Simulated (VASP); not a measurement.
# Ni (Fm-3m) in VASP: single point with PBEsol

Aim: the single point of Ni with PBEsol.

All numbers are computed with VASP 6.6.1; they aren't measurements. Logs are shortened: lines on timing, memory, paths and dates and some standing lists are left out, and cuts for length are marked.

## 1. The cell of the first run

The structure is cubic, space group Fm-3m (No. 225). The conventional cell has a = 3.461 Å, b = 3.461 Å, c = 3.461 Å, α = 90.00°, β = 90.00°, γ = 90.00°. Within 3.2 Å of Ni (site symmetry m-3m) lie 12 Ni at 2.45 Å.

## 2. Single point, PBEsol, collinear spin, ferromagnetic start

INCAR reads:

```
SYSTEM = Ni
PREC = Accurate
ENCUT = 600
EDIFF = 1E-6
ISMEAR = -1
SIGMA = 0.05
LREAL = .FALSE.
LASPH = .TRUE.
NELM = 200
ALGO = Normal
ISIF = 2
LWAVE = .FALSE.
LCHARG = .FALSE.
ISPIN = 2
MAGMOM = 1.5
LORBIT = 11
LMAXMIX = 4
GGA = PS
NBANDS = 15
GGA_COMPAT = .FALSE.
```

KPOINTS reads:

```
regular mesh
0
G
  11 11 11
  0 0 0
```

POSCAR reads:

```
Ni
1.0
    0.0000000000      1.7305900908      1.7305900908
    1.7305900908      0.0000000000      1.7305900908
    1.7305900908      1.7305900908      0.0000000000
Ni
1
Direct
    0.0000000000      0.0000000000      0.0000000000
```

Potentials or basis: VASP PAW PBE potentials, release 64 (Ni).

On the command line:

```
$ cat potpaw_PBE.64/Ni/POTCAR > POTCAR
$ mpirun -np 1 vasp_std > vasp.out
```

OUTCAR:

```text
SYSTEM = Ni
   PREC = Accurate
   ENCUT = 600
   EDIFF = 1E-6
   ISMEAR = -1
   LREAL = .FALSE.
   LASPH = .TRUE.
   NELM = 200
   ISIF = 2
   ISPIN = 2
   LORBIT = 11
   GGA = PS

 ion  position               nearest neighbor table
   1  0.000  0.000  0.000-

  LATTYP: Found a face centered cubic cell.
 ALAT       =     3.4611801816

  Lattice vectors:

 A1 = (   0.0000000000,   1.7305900908,   1.7305900908)
 A2 = (   1.7305900908,   0.0000000000,   1.7305900908)
 A3 = (   1.7305900908,   1.7305900908,   0.0000000000)

Analysis of symmetry for initial positions (statically):
=====================================================================
 Subroutine PRICEL returns:
 Original cell was already a primitive cell.

 Routine SETGRP: Setting up the symmetry group for a
 face centered cubic supercell.

 Subroutine GETGRP returns: Found 48 space group operations
 (whereof 48 operations were pure point group operations)
 out of a pool of 48 trial point group operations.

The static configuration has the point symmetry O_h .

Analysis of symmetry for dynamics (positions and initial velocities):
=====================================================================
 Subroutine PRICEL returns:
 Original cell was already a primitive cell.

 Routine SETGRP: Setting up the symmetry group for a
 face centered cubic supercell.

 Subroutine GETGRP returns: Found 48 space group operations
 (whereof 48 operations were pure point group operations)
 out of a pool of 48 trial point group operations.

The dynamic configuration has the point symmetry O_h .

Analysis of structural, dynamic, and magnetic symmetry:
=====================================================================
 Subroutine PRICEL returns:
 Original cell was already a primitive cell.

 Routine SETGRP: Setting up the symmetry group for a
 face centered cubic supercell.

 Subroutine GETGRP returns: Found 48 space group operations
 (whereof 48 operations were pure point group operations)
 out of a pool of 48 trial point group operations.

The overall configuration has the point symmetry O_h .

 Subroutine INISYM returns: Found 48 space group operations
 (whereof 48 operations are pure point group operations),
 and found     1 'primitive' translations

----------------------------------------------------------------------------------------

                                     Primitive cell

  volume of cell :      10.3660

  direct lattice vectors                    reciprocal lattice vectors
     0.000000000  1.730590091  1.730590091    -0.288918793  0.288918793  0.288918793
     1.730590091  0.000000000  1.730590091     0.288918793 -0.288918793  0.288918793
     1.730590091  1.730590091  0.000000000     0.288918793  0.288918793 -0.288918793

  length of vectors
     2.447423977  2.447423977  2.447423977     0.500422029  0.500422029  0.500422029

  position of ions in fractional coordinates (direct lattice)
     0.000000000  0.000000000  0.000000000

  ion indices of the primitive-cell ions
   primitive index   ion index
                 1           1

----------------------------------------------------------------------------------------

 KPOINTS: regular mesh

Automatic generation of k-mesh.
 Grid dimensions read from file:
 generate k-points for:   11   11   11

 Generating k-lattice:

  Cartesian coordinates                     Fractional coordinates (reciprocal lattice)
    -0.026265345  0.026265345  0.026265345     0.090909091  0.000000000  0.000000000
     0.026265345 -0.026265345  0.026265345     0.000000000  0.090909091  0.000000000
     0.026265345  0.026265345 -0.026265345     0.000000000  0.000000000  0.090909091

  Length of vectors
     0.045492912  0.045492912  0.045492912

  Shift w.r.t. Gamma in fractional coordinates (k-lattice)
     0.000000000  0.000000000  0.000000000

 Subroutine IBZKPT returns following result:
 ===========================================

 Found     56 irreducible k-points:

 Following reciprocal coordinates:
            Coordinates               Weight
  0.000000  0.000000  0.000000      1.000000
  0.090909  0.000000  0.000000      8.000000
  0.181818  0.000000  0.000000      8.000000
  0.272727  0.000000  0.000000      8.000000
  0.363636  0.000000  0.000000      8.000000
  0.454545  0.000000  0.000000      8.000000
[... 16 lines left out ...]
 -0.272727  0.181818  0.000000     24.000000
 -0.181818  0.181818  0.000000     12.000000
 [... further k-points ...]
   k-points           NKPTS =     56   k-points in BZ     NKDIM =     56   number of bands    NBANDS=     15
   number of dos      NEDOS =    301   number of ions     NIONS =      1
   total plane-waves  NPLWV =   8000
   dimension x,y,z NGX =    20 NGY =   20 NGZ =   20
   dimension x,y,z NGXF=    40 NGYF=   40 NGZF=   40
   ions per type =               1
   NGX,Y,Z   is equivalent  to a cutoff of  13.59, 13.59, 13.59 a.u.
   NGXF,Y,Z  is equivalent  to a cutoff of  27.17, 27.17, 27.17 a.u.
 SYSTEM =  Ni
   PREC   = accura    normal or accurate (medium, high low for compatibility)
   ISTART =      0    job   : 0-new  1-cont  2-samecut
   ICHARG =      2    charge: 1-file 2-atom 10-const
   ISPIN  =      2    spin polarized calculation?
   LNONCOLLINEAR =      F non collinear calculations
   LSORBIT =      F    spin-orbit coupling
   LASPH  =      T    aspherical Exc in radial PAW
   ENCUT  =  600.0 eV  44.10 Ry    6.64 a.u.   4.89  4.89  4.89*2*pi/ulx,y,z
   NELM   =    200;   NELMIN=  2; NELMDL= -5     # of ELM steps
   EDIFF  = 0.1E-05   stopping-criterion for ELM
   LREAL  =      F    real-space projection
[... 7 lines left out ...]
   TEBEG  =    0.0;   TEEND  =   0.0 temperature during run
   PSTRESS=    0.0 pullay stress
   NELECT =      10.0000    total number of electrons
   NUPDOWN=      -1.0000    fix difference up-down
   EMIN   =  10.00;   EMAX   =-10.00  energy-range for DOS
   EFERMI =   0.00;   METHOD = LEGACY
   ISMEAR =    -1;   SIGMA  =   0.05  broadening in eV -4-tet -1-fermi 0-gaus
   EFERMI_NEDOS =   21; number of points for ismear=-14 and -15
   IALGO  =     38    algorithm
   IMIX   =      4    mixing-type and parameters
     AMIX     =   0.40;   BMIX     =  1.00
     AMIX_MAG =   1.60;   BMIX_MAG =  1.00
  volume/ion in A,a.u.               =      10.37        69.95
  Fermi-wavevector in a.u.,A,eV,Ry     =   1.617598  3.056817 35.601324  2.616624
  Thomas-Fermi vector in A             =   2.711997
   LORBIT       =     11    0 simple, 1 ext, 2 COOP (PROOUT), +10 PAW based schemes
   GGA     = PS    functional components
   LHFCALC =     F    Hartree Fock is set to
   AEXX    =    0.0000 exact exchange contribution
   IVDW    =     0    specifies the selected vdW correction
   LEPSILON=     F    determine dielectric tensor
   LRPA    =     F    only Hartree local field effects (RPA)
 spin polarized calculation
  energy-cutoff  :      600.00
  volume of cell :       10.37
 maximum number of plane-waves:       355
   NGX =  9   NGY =  9   NGZ =  9

 number of electron      10.0000000 magnetization       1.5000000

 number of electron       9.9999995 magnetization       0.5708755

 Free energy of the ion-electron system (eV)
  ---------------------------------------------------
  ext. energy  EPLUGINS =         0.00000000
  ---------------------------------------------------
  free energy    TOTEN  =        -6.14426130 eV

  energy without entropy =       -6.13099547  energy(sigma->0) =       -6.13762839

 E-fermi :   9.8772     XC(G=0): -13.7245

 val. band max:        9.8636764456   @ k =  -0.4545   0.4545   0.0000
 cond. band min:       9.9065419029   @ k =   0.3636   0.2727   0.0000
 fundamental gap:      0.0428654573
 Fermi energy:         9.8771615157

 spin component 1

 k-point     1 :       0.0000    0.0000    0.0000
  band No.  band energies     occupation
      1       0.4903      1.00000
      2       7.3665      1.00000
      3       7.3665      1.00000
      4       7.3665      1.00000
      5       8.6133      1.00000
      6       8.6133      1.00000
      7      33.9982      0.00000
      8      38.2198      0.00000
      9      38.2198      0.00000
     10      38.2198      0.00000
     11      41.3115      0.00000
     12      41.3115      0.00000
     13      41.3115      0.00000
     14      44.2129      0.00000
     15      51.0420      0.00000
[... 397 lines left out ...]
 k-point    24 :      -0.1818    0.1818    0.0000
  band No.  band energies     occupation
      1       3.6569      1.00000
      2       6.7211      1.00000
      3       7.4751      1.00000
      4       8.0404      1.00000
      5       8.1504      1.00000
      6       9.4325      0.99986
      7      25.6836      0.00000
      8      26.5358      0.00000
      9      36.5768      0.00000
     10      37.7158      0.00000
     11      39.6804      0.00000
     12      42.8694      0.00000
     13      43.7344      0.00000
     14      49.3478      0.00000
     15      52.4628      0.00000

 [... further k-points ...]

 spin component 2

 k-point     1 :       0.0000    0.0000    0.0000
  band No.  band energies     occupation
      1       0.4714      1.00000
      2       8.0296      1.00000
      3       8.0296      1.00000
      4       8.0296      1.00000
      5       9.1758      1.00000
      6       9.1758      1.00000
      7      33.8869      0.00000
      8      38.2076      0.00000
      9      38.2076      0.00000
     10      38.2076      0.00000
     11      41.4173      0.00000
     12      41.4173      0.00000
     13      41.4173      0.00000
     14      44.1156      0.00000
     15      51.2241      0.00000
[... 397 lines left out ...]
 k-point    24 :      -0.1818    0.1818    0.0000
  band No.  band energies     occupation
      1       3.6777      1.00000
      2       7.3102      1.00000
      3       8.0439      1.00000
      4       8.6853      1.00000
      5       8.7351      1.00000
      6      10.0564      0.02698
      7      25.8346      0.00000
      8      26.6169      0.00000
      9      36.5624      0.00000
     10      37.7833      0.00000
     11      39.6223      0.00000
     12      42.9345      0.00000
     13      43.8381      0.00000
     14      49.5531      0.00000
     15      52.4540      0.00000

 [... further k-points ...]

------------------------ aborting loop because EDIFF is reached ----------------------------------------

  FORCE on cell =-STRESS in cart. coord.  units (eV):
  Direction    XX          YY          ZZ          XY          YZ          ZX
  --------------------------------------------------------------------------------------
  -------------------------------------------------------------------------------------
  Total        0.0046286      0.0046286      0.0046286      0.0000000      0.0000000     -0.0000000
  in kB        0.7154016      0.7154016      0.7154016      0.0000000      0.0000000     -0.0000000
  external PRESSURE =       0.7154016 kB  Pullay stress =       0.0000000 kB

 VOLUME and BASIS-vectors are now :
 -----------------------------------------------------------------------------
  energy-cutoff  :      600.00
  volume of cell :       10.37
      direct lattice vectors                 reciprocal lattice vectors
     0.000000000  1.730590091  1.730590091    -0.288918793  0.288918793  0.288918793
     1.730590091  0.000000000  1.730590091     0.288918793 -0.288918793  0.288918793
     1.730590091  1.730590091  0.000000000     0.288918793  0.288918793 -0.288918793

 POSITION                                       TOTAL-FORCE (eV/Angst)
 -----------------------------------------------------------------------------------
      0.00000      0.00000      0.00000        -0.000000      0.000000     -0.000000
 -----------------------------------------------------------------------------------
    total drift:                                0.000000     -0.000000      0.000000

  FREE ENERGIE OF THE ION-ELECTRON SYSTEM (eV)
  ---------------------------------------------------
  free  energy   TOTEN  =        -6.1442613017 eV

  energy  without entropy=       -6.1309954687  energy(sigma->0) =       -6.13762839

 total charge

# of ion       s       p       d       tot
------------------------------------------
    1        0.521   0.547   8.336   9.404

 magnetization (x)

# of ion       s       p       d       tot
------------------------------------------
    1       -0.007  -0.026   0.611   0.578
```

Wall time 18 s (1 thread of Intel Xeon 8481C, shared host); peak memory 0.14 GiB.

What came out:

```
Free energy                                           : -6.1443 eV
Pressure                                              : 0.1 GPa
Net moment                                            : 0.57 μB per cell
Site moments                                          : Ni +0.58 μB
Valence electrons inside the program's atomic spheres : Ni 9.40
```

Levels at points of the mesh, in eV from the Fermi level:
Spin up:
| k point | band 3 | band 4 | band 5 | band 6 | band 7 | band 8 |
| --- | --- | --- | --- | --- | --- | --- |
| (0.00, 0.00, 0.00) | -2.51 | -2.51 | -1.26 | -1.26 | 24.12 | 28.34 |
Spin down:
```csv
k point,band 2,band 3,band 4,band 5,band 6,band 7,band 8,band 9
"(0.00, 0.00, 0.00)",-1.85,-1.85,-1.85,-0.70,-0.70,24.01,28.33,28.33
```

Caveat: the PAW data sets were made with another functional, which shifts forces and pressure a little.
